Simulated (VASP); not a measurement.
# Al2O3 (R-3c) in VASP: a series of runs, part 2 of 2

VASP 6.6.1.

### Step 3. Single point, PBE

INCAR

```
  PREC = Accurate
  ENCUT = 600
  EDIFF = 1E-6
  ISMEAR = -1
  SIGMA = 0.01
  LREAL = Auto
  LASPH = True
  NELM = 120
  ALGO = Normal
  ISIF = 2
  LWAVE = False
  LCHARG = False
  GGA = PE
  NBANDS = 238
  GGA_COMPAT = False
```

KPOINTS

```
Automatic mesh
0
Gamma
  1 1 1
```

POSCAR

```
Al2O3
1.0
    4.8078835245      2.7758328471      8.7484141875
   -4.8078835245      2.7758328471      8.7484141875
    0.0000000000     -5.5516656942      8.7484141875
Al O
32 48
Direct
    0.3239214542      0.3239214542      0.3239214542
    0.4260785458      0.4260785458      0.4260785458
    0.0739214542      0.0739214542      0.0739214542
    0.1760785458      0.1760785458      0.1760785458
    0.3239214542      0.3239214542      0.8239214542
    0.4260785458      0.4260785458      0.9260785458
    0.0739214542      0.0739214542      0.5739214542
    0.1760785458      0.1760785458      0.6760785458
    0.3239214542      0.8239214542      0.3239214542
    0.4260785458      0.9260785458      0.4260785458
    0.0739214542      0.5739214542      0.0739214542
    0.1760785458      0.6760785458      0.1760785458
    0.3239214542      0.8239214542      0.8239214542
    0.4260785458      0.9260785458      0.9260785458
    0.0739214542      0.5739214542      0.5739214542
    0.1760785458      0.6760785458      0.6760785458
    0.8239214542      0.3239214542      0.3239214542
    0.9260785458      0.4260785458      0.4260785458
    0.5739214542      0.0739214542      0.0739214542
    0.6760785458      0.1760785458      0.1760785458
    0.8239214542      0.3239214542      0.8239214542
    0.9260785458      0.4260785458      0.9260785458
    0.5739214542      0.0739214542      0.5739214542
    0.6760785458      0.1760785458      0.6760785458
    0.8239214542      0.8239214542      0.3239214542
    0.9260785458      0.9260785458      0.4260785458
    0.5739214542      0.5739214542      0.0739214542
    0.6760785458      0.6760785458      0.1760785458
    0.8239214542      0.8239214542      0.8239214542
    0.9260785458      0.9260785458      0.9260785458
    0.5739214542      0.5739214542      0.5739214542
    0.6760785458      0.6760785458      0.6760785458
    0.2217707494      0.0282292506      0.3750000000
    0.4717707494      0.1250000000      0.2782292506
    0.0282292506      0.3750000000      0.2217707494
    0.3750000000      0.2217707494      0.0282292506
    0.1250000000      0.2782292506      0.4717707494
    0.2782292506      0.4717707494      0.1250000000
    0.2217707494      0.0282292506      0.8750000000
    0.4717707494      0.1250000000      0.7782292506
    0.0282292506      0.3750000000      0.7217707494
    0.3750000000      0.2217707494      0.5282292506
    0.1250000000      0.2782292506      0.9717707494
    0.2782292506      0.4717707494      0.6250000000
    0.2217707494      0.5282292506      0.3750000000
    0.4717707494      0.6250000000      0.2782292506
    0.0282292506      0.8750000000      0.2217707494
    0.3750000000      0.7217707494      0.0282292506
    0.1250000000      0.7782292506      0.4717707494
    0.2782292506      0.9717707494      0.1250000000
    0.2217707494      0.5282292506      0.8750000000
    0.4717707494      0.6250000000      0.7782292506
    0.0282292506      0.8750000000      0.7217707494
    0.3750000000      0.7217707494      0.5282292506
    0.1250000000      0.7782292506      0.9717707494
    0.2782292506      0.9717707494      0.6250000000
    0.7217707494      0.0282292506      0.3750000000
    0.9717707494      0.1250000000      0.2782292506
    0.5282292506      0.3750000000      0.2217707494
    0.8750000000      0.2217707494      0.0282292506
    0.6250000000      0.2782292506      0.4717707494
    0.7782292506      0.4717707494      0.1250000000
    0.7217707494      0.0282292506      0.8750000000
    0.9717707494      0.1250000000      0.7782292506
    0.5282292506      0.3750000000      0.7217707494
    0.8750000000      0.2217707494      0.5282292506
    0.6250000000      0.2782292506      0.9717707494
    0.7782292506      0.4717707494      0.6250000000
    0.7217707494      0.5282292506      0.3750000000
    0.9717707494      0.6250000000      0.2782292506
    0.5282292506      0.8750000000      0.2217707494
    0.8750000000      0.7217707494      0.0282292506
    0.6250000000      0.7782292506      0.4717707494
    0.7782292506      0.9717707494      0.1250000000
    0.7217707494      0.5282292506      0.8750000000
    0.9717707494      0.6250000000      0.7782292506
    0.5282292506      0.8750000000      0.7217707494
    0.8750000000      0.7217707494      0.5282292506
    0.6250000000      0.7782292506      0.9717707494
    0.7782292506      0.9717707494      0.6250000000
```

Potentials or basis: VASP PAW PBE potentials, release 64 (Al, O).

Command:

```bash
$ cat potpaw_PBE.64/Al/POTCAR potpaw_PBE.64/O/POTCAR > POTCAR
$ mpirun -np 1 vasp_gam > vasp.out
```

Run time: 13 min. Hardware: 1 thread of Intel Xeon 8259CL, shared host; peak memory 1.1 GiB.

The run converged. Its results:

* Free energy: -598.2181 eV
* Pressure: -0.5 GPa
* Largest force: 0.010 eV/Å
* Band gap on the k mesh: 5.85 eV

Forces in eV/Å, atoms in the order of the input:
```
Al   0.000  0.000 -0.010
Al   0.000  0.000  0.010
Al   0.000  0.000 -0.010
Al   0.000  0.000  0.010
Al   0.000  0.000 -0.010
Al   0.000  0.000  0.010
Al   0.000  0.000 -0.010
Al   0.000  0.000  0.010
Al   0.000  0.000 -0.010
Al   0.000  0.000  0.010
Al   0.000  0.000 -0.010
Al   0.000  0.000  0.010
Al   0.000  0.000 -0.010
Al   0.000  0.000  0.010
Al   0.000  0.000 -0.010
Al   0.000  0.000  0.010
Al   0.000  0.000 -0.010
Al   0.000  0.000  0.010
Al   0.000  0.000 -0.010
Al   0.000  0.000  0.010
Al   0.000  0.000 -0.010
Al   0.000  0.000  0.010
Al   0.000  0.000 -0.010
Al   0.000  0.000  0.010
Al   0.000  0.000 -0.010
Al   0.000  0.000  0.010
Al   0.000  0.000 -0.010
Al   0.000  0.000  0.010
Al   0.000  0.000 -0.010
Al   0.000  0.000  0.010
Al   0.000  0.000 -0.010
Al   0.000  0.000  0.010
O   -0.001  0.000  0.000
O    0.000 -0.001  0.000
O    0.000  0.001  0.000
O    0.000 -0.001  0.000
O    0.000  0.001  0.000
O    0.001  0.000  0.000
O   -0.001  0.000  0.000
O    0.000 -0.001  0.000
O    0.000  0.001  0.000
O    0.000 -0.001  0.000
O    0.000  0.001  0.000
O    0.001  0.000  0.000
O   -0.001  0.000  0.000
O    0.000 -0.001  0.000
O    0.000  0.001  0.000
O    0.000 -0.001  0.000
O    0.000  0.001  0.000
O    0.001  0.000  0.000
O   -0.001  0.000  0.000
O    0.000 -0.001  0.000
O    0.000  0.001  0.000
O    0.000 -0.001  0.000
O    0.000  0.001  0.000
O    0.001  0.000  0.000
O   -0.001  0.000  0.000
O    0.000 -0.001  0.000
O    0.000  0.001  0.000
O    0.000 -0.001  0.000
O    0.000  0.001  0.000
O    0.001  0.000  0.000
O   -0.001  0.000  0.000
O    0.000 -0.001  0.000
O    0.000  0.001  0.000
O    0.000 -0.001  0.000
O    0.000  0.001  0.000
O    0.001  0.000  0.000
O   -0.001  0.000  0.000
O    0.000 -0.001  0.000
O    0.000  0.001  0.000
O    0.000 -0.001  0.000
O    0.000  0.001  0.000
O    0.001  0.000  0.000
O   -0.001  0.000  0.000
O    0.000 -0.001  0.000
O    0.000  0.001  0.000
O    0.000 -0.001  0.000
O    0.000  0.001  0.000
O    0.001  0.000  0.000
```

Stress tensor (GPa, compression positive):
```
-0.40  0.00  0.00
 0.00 -0.40  0.00
 0.00  0.00 -0.79
```

Levels at points of the mesh, in eV from the valence-band top:
| k point | band 188 | band 189 | band 190 | band 191 | band 192 | band 193 | band 194 | band 195 | band 196 | band 197 |
| --- | --- | --- | --- | --- | --- | --- | --- | --- | --- | --- |
| (0.00, 0.00, 0.00) | -0.24 | -0.24 | -0.04 | -0.04 | 0.00 | 5.85 | 8.35 | 8.35 | 8.91 | 9.13 |

Caveat: the k points lie up to 0.79 Å⁻¹ apart. A k mesh can miss the band edges.

### Step 4. Single point, PBE

INCAR

```
SYSTEM = Al2O3
PREC = Accurate ; ENCUT = 520
EDIFF = 1E-7 ; ISMEAR = -1
SIGMA = 0.01 ; LREAL = .FALSE.
LASPH = .TRUE. ; NELM = 100
ALGO = Normal ; ISIF = 2
LWAVE = .FALSE. ; LCHARG = .FALSE.
GGA = PE ; NBANDS = 35
```

KPOINTS

```
regular mesh
0
G
  7 7 7
  0 0 0
```

POSCAR

```
Al2O3
1.0
    2.4039417622      1.3879164235      4.3742070937
   -2.4039417622      1.3879164235      4.3742070937
    0.0000000000     -2.7758328471      4.3742070937
Al O
4 6
Direct
    0.6478877067      0.6478877067      0.6478877067
    0.8521122933      0.8521122933      0.8521122933
    0.1478877067      0.1478877067      0.1478877067
    0.3521122933      0.3521122933      0.3521122933
    0.4438508614      0.0561491386      0.7500000000
    0.9438508614      0.2500000000      0.5561491386
    0.0561491386      0.7500000000      0.4438508614
    0.7500000000      0.4438508614      0.0561491386
    0.2500000000      0.5561491386      0.9438508614
    0.5561491386      0.9438508614      0.2500000000
```

Command:

```bash
$ cat potpaw_PBE.64/Al/POTCAR potpaw_PBE.64/O/POTCAR > POTCAR
$ mpirun -np 1 vasp_std > vasp.out
```

Wall time 2.4 min (1 thread of Intel Xeon Platinum 8259CL at 2.50GHz (Skylake/Cascade Lake), shared host); peak memory 0.28 GiB.

Results (log left out):

| Property | Result |
| --- | --- |
| Free energy | -74.8122 eV |
| Pressure | -0.1 GPa |
| Largest force | 0.011 eV/Å |
| Band gap on the k mesh | 5.85 eV |

Forces on the atoms (eV/Å):
```
Al   0.000  0.000 -0.011
Al   0.000  0.000  0.011
Al   0.000  0.000 -0.011
Al   0.000  0.000  0.011
O   -0.004  0.000  0.000
O   -0.002 -0.003  0.000
O    0.002  0.003  0.000
O    0.002 -0.003  0.000
O   -0.002  0.003  0.000
O    0.004  0.000  0.000
```

Levels at points of the mesh, in eV from the valence-band top:
```csv
k point,band 21,band 22,band 23,band 24,band 25,band 26,band 27,band 28
"(0.00, 0.00, 0.00)",-0.46,-0.03,-0.03,0.00,5.85,8.91,10.37,11.27
```

A k mesh can miss the band edges.

### Step 5. Single point, PBE

INCAR

```
SYSTEM = Al2O3
  PREC = Accurate
  ENCUT = 520
  EDIFF = 1E-6
  ISMEAR = -1
  SIGMA = 0.01
  LREAL = Auto
  LASPH = .TRUE.
  NELM = 80
  ALGO = Normal
  ISIF = 2
  LWAVE = .FALSE.
  LCHARG = .FALSE.
  GGA = PE
  NBANDS = 238
```

KPOINTS

```
Automatic mesh
0
G
  1 1 1
  0 0 0
```

POSCAR

```
Al2O3
1.0
    4.8078835245      2.7758328471      8.7484141875
   -4.8078835245      2.7758328471      8.7484141875
    0.0000000000     -5.5516656942      8.7484141875
Al O
32 48
Direct
    0.3239438534      0.3239438534      0.3239438534
    0.4260561466      0.4260561466      0.4260561466
    0.0739438534      0.0739438534      0.0739438534
    0.1760561466      0.1760561466      0.1760561466
    0.3239438534      0.3239438534      0.8239438534
    0.4260561466      0.4260561466      0.9260561466
    0.0739438534      0.0739438534      0.5739438534
    0.1760561466      0.1760561466      0.6760561466
    0.3239438534      0.8239438534      0.3239438534
    0.4260561466      0.9260561466      0.4260561466
    0.0739438534      0.5739438534      0.0739438534
    0.1760561466      0.6760561466      0.1760561466
    0.3239438534      0.8239438534      0.8239438534
    0.4260561466      0.9260561466      0.9260561466
    0.0739438534      0.5739438534      0.5739438534
    0.1760561466      0.6760561466      0.6760561466
    0.8239438534      0.3239438534      0.3239438534
    0.9260561466      0.4260561466      0.4260561466
    0.5739438534      0.0739438534      0.0739438534
    0.6760561466      0.1760561466      0.1760561466
    0.8239438534      0.3239438534      0.8239438534
    0.9260561466      0.4260561466      0.9260561466
    0.5739438534      0.0739438534      0.5739438534
    0.6760561466      0.1760561466      0.6760561466
    0.8239438534      0.8239438534      0.3239438534
    0.9260561466      0.9260561466      0.4260561466
    0.5739438534      0.5739438534      0.0739438534
    0.6760561466      0.6760561466      0.1760561466
    0.8239438534      0.8239438534      0.8239438534
    0.9260561466      0.9260561466      0.9260561466
    0.5739438534      0.5739438534      0.5739438534
    0.6760561466      0.6760561466      0.6760561466
    0.2219254307      0.0280745693      0.3750000000
    0.4719254307      0.1250000000      0.2780745693
    0.0280745693      0.3750000000      0.2219254307
    0.3750000000      0.2219254307      0.0280745693
    0.1250000000      0.2780745693      0.4719254307
    0.2780745693      0.4719254307      0.1250000000
    0.2219254307      0.0280745693      0.8750000000
    0.4719254307      0.1250000000      0.7780745693
    0.0280745693      0.3750000000      0.7219254307
    0.3750000000      0.2219254307      0.5280745693
    0.1250000000      0.2780745693      0.9719254307
    0.2780745693      0.4719254307      0.6250000000
    0.2219254307      0.5280745693      0.3750000000
    0.4719254307      0.6250000000      0.2780745693
    0.0280745693      0.8750000000      0.2219254307
    0.3750000000      0.7219254307      0.0280745693
    0.1250000000      0.7780745693      0.4719254307
    0.2780745693      0.9719254307      0.1250000000
    0.2219254307      0.5280745693      0.8750000000
    0.4719254307      0.6250000000      0.7780745693
    0.0280745693      0.8750000000      0.7219254307
    0.3750000000      0.7219254307      0.5280745693
    0.1250000000      0.7780745693      0.9719254307
    0.2780745693      0.9719254307      0.6250000000
    0.7219254307      0.0280745693      0.3750000000
    0.9719254307      0.1250000000      0.2780745693
    0.5280745693      0.3750000000      0.2219254307
    0.8750000000      0.2219254307      0.0280745693
    0.6250000000      0.2780745693      0.4719254307
    0.7780745693      0.4719254307      0.1250000000
    0.7219254307      0.0280745693      0.8750000000
    0.9719254307      0.1250000000      0.7780745693
    0.5280745693      0.3750000000      0.7219254307
    0.8750000000      0.2219254307      0.5280745693
    0.6250000000      0.2780745693      0.9719254307
    0.7780745693      0.4719254307      0.6250000000
    0.7219254307      0.5280745693      0.3750000000
    0.9719254307      0.6250000000      0.2780745693
    0.5280745693      0.8750000000      0.2219254307
    0.8750000000      0.7219254307      0.0280745693
    0.6250000000      0.7780745693      0.4719254307
    0.7780745693      0.9719254307      0.1250000000
    0.7219254307      0.5280745693      0.8750000000
    0.9719254307      0.6250000000      0.7780745693
    0.5280745693      0.8750000000      0.7219254307
    0.8750000000      0.7219254307      0.5280745693
    0.6250000000      0.7780745693      0.9719254307
    0.7780745693      0.9719254307      0.6250000000
```

Command:

```bash
$ cat potpaw_PBE.64/Al/POTCAR potpaw_PBE.64/O/POTCAR > POTCAR
$ mpirun -np 1 vasp_gam > vasp.out
```

Wall time 6 min (1 thread of Intel Xeon Platinum 8259CL at 2.50GHz (Skylake/Cascade Lake), shared host); peak memory 0.92 GiB.

Results (log left out):

* Free energy: -598.0598 eV
* Pressure: -0.2 GPa
* Largest force: 0.035 eV/Å
* Band gap on the k mesh: 5.85 eV

Forces on the atoms (eV/Å):
```
Al   0.000  0.000 -0.017
Al   0.000  0.000  0.017
Al   0.000  0.000 -0.017
Al   0.000  0.000  0.017
Al   0.000  0.000 -0.017
Al   0.000  0.000  0.017
Al   0.000  0.000 -0.017
Al   0.000  0.000  0.017
Al   0.000  0.000 -0.017
Al   0.000  0.000  0.017
Al   0.000  0.000 -0.017
Al   0.000  0.000  0.017
Al   0.000  0.000 -0.017
Al   0.000  0.000  0.017
Al   0.000  0.000 -0.017
Al   0.000  0.000  0.017
Al   0.000  0.000 -0.017
Al   0.000  0.000  0.017
Al   0.000  0.000 -0.017
Al   0.000  0.000  0.017
Al   0.000  0.000 -0.017
Al   0.000  0.000  0.017
Al   0.000  0.000 -0.017
Al   0.000  0.000  0.017
Al   0.000  0.000 -0.017
Al   0.000  0.000  0.017
Al   0.000  0.000 -0.017
Al   0.000  0.000  0.017
Al   0.000  0.000 -0.017
Al   0.000  0.000  0.017
Al   0.000  0.000 -0.017
Al   0.000  0.000  0.017
O   -0.035  0.000  0.000
O   -0.017 -0.030  0.000
O    0.017  0.030  0.000
O    0.017 -0.030  0.000
O   -0.017  0.030  0.000
O    0.035  0.000  0.000
O   -0.035  0.000  0.000
O   -0.017 -0.030  0.000
O    0.017  0.030  0.000
O    0.017 -0.030  0.000
O   -0.017  0.030  0.000
O    0.035  0.000  0.000
O   -0.035  0.000  0.000
O   -0.017 -0.030  0.000
O    0.017  0.030  0.000
O    0.017 -0.030  0.000
O   -0.017  0.030  0.000
O    0.035  0.000  0.000
O   -0.035  0.000  0.000
O   -0.017 -0.030  0.000
O    0.017  0.030  0.000
O    0.017 -0.030  0.000
O   -0.017  0.030  0.000
O    0.035  0.000  0.000
O   -0.035  0.000  0.000
O   -0.017 -0.030  0.000
O    0.017  0.030  0.000
O    0.017 -0.030  0.000
O   -0.017  0.030  0.000
O    0.035  0.000  0.000
O   -0.035  0.000  0.000
O   -0.017 -0.030  0.000
O    0.017  0.030  0.000
O    0.017 -0.030  0.000
O   -0.017  0.030  0.000
O    0.035  0.000  0.000
O   -0.035  0.000  0.000
O   -0.017 -0.030  0.000
O    0.017  0.030  0.000
O    0.017 -0.030  0.000
O   -0.017  0.030  0.000
O    0.035  0.000  0.000
O   -0.035  0.000  0.000
O   -0.017 -0.030  0.000
O    0.017  0.030  0.000
O    0.017 -0.030  0.000
O   -0.017  0.030  0.000
O    0.035  0.000  0.000
```

Stress tensor (GPa, compression positive):
```
-0.05  0.00  0.00
 0.00 -0.05  0.00
 0.00  0.00 -0.46
```

Levels at points of the mesh, in eV from the valence-band top:
```
           k point  band 189  band 190  band 191  band 192  band 193  band 194  band 195  band 196
(0.00, 0.00, 0.00)     -0.23     -0.03     -0.03      0.00      5.85      8.35      8.35      8.90
```

Caveat: the k points lie up to 0.79 Å⁻¹ apart. A k mesh can miss the band edges.

### Step 6. The runs side by side

| level | cell | k mesh | cutoff (eV) | gap on the mesh (eV) | pressure (GPa) | largest force (eV/Å) |
| --- | --- | --- | --- | --- | --- | --- |
| r2SCAN | a = 5.181 Å, angles 55.3°, 10 atoms, atomic positions A | 2 × 2 × 2 | 660 | 6.76 | -8.3 | 0.02 |
| PBE | a = 10.361 Å, angles 55.3°, 80 atoms, atomic positions B | 1 × 1 × 1 | 600 | 5.85 | -0.5 | 0.01 |
| PBE | a = 5.181 Å, angles 55.3°, 10 atoms, atomic positions C | 7 × 7 × 7 | 520 | 5.85 | -0.1 | 0.01 |
| PBE | a = 10.361 Å, angles 55.3°, 80 atoms, atomic positions D | 1 × 1 × 1 | 520 | 5.85 | -0.2 | 0.03 |

Alike in all rows: task single point; potentials or basis VASP PAW PBE potentials, release 64 (Al, O); no spin polarisation; smearing fermi-dirac 0.01 eV.

Caveats: some runs use coarse meshes; the PAW data sets were made with another functional, which shifts forces and pressure a little (at least some runs).

Absolute energies hang on the potentials; compare differences alone.
